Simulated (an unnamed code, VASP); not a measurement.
## In2O: VASP beside the unnamed code

```xyz
6
Lattice="0.0000 4.1710 4.1710 4.1710 0.0000 4.1710 4.1710 4.1710 0.0000" Properties=species:S:1:pos:R:3 pbc="T T T"
In    1.0427    1.0427    1.0427
In    1.0427    3.1282    3.1282
In    3.1282    3.1282    1.0427
In    3.1282    1.0427    3.1282
O     4.1710    4.1710    4.1710
O     6.2564    6.2564    6.2564
```

Change from the starting cell: species swapped into the MgCu2 type (Fd-3m, No. 227).

Alike in both runs: functional PBE; k mesh 8 × 8 × 8; occupations gaussian, width 0.1 eV; collinear spin.

The unnamed code relaxed the structure, and its values are those at the end. VASP's run is a single point on that final structure, the one shown.

```csv
,VASP,unnamed code
version,VASP 6.6.1,unnamed code
potentials or method,"VASP PAW PBE potentials, release 64 (In_d, O)","scalar-relativistic, plane waves, PAW"
plane-wave cutoff (eV),600,420
valence electrons in the cell,64,64
```

The unnamed code gave:

```
gap on the k mesh at the Fermi level (eV)                     : none
pressure (GPa)                                                : 0.0
net moment per atom (μB)                                      : 0.14
size of the moment on the site where the two differ most (μB) : 0.58
```

**Question.** What did VASP give for the same quantities?

**Answer.** gap on the k mesh at the Fermi level (eV): none; pressure (GPa): -0.7; net moment per atom (μB): 0.00; size of the moment on the site where the two differ most (μB): 0.00.

The net moments are unlike, so the other rows may belong to different states. Site moments also hang on the region over which each program counts them. A gap of «none» marks a metal or a gap that the smearing closes.

Run times:

- unnamed code: 85 s of wall time on 1 thread of an Arm Neoverse V2, started by `dft run input.yaml --threads 1 --pin off --max-ram 2048MiB --backend cpu --events-out ev --progress --plain --runs-dir out`.

Each run was timed once on a host shared with other jobs, which can slow it. The unnamed code's time covers its whole relaxation, of 3 steps. The unnamed code was a development build.
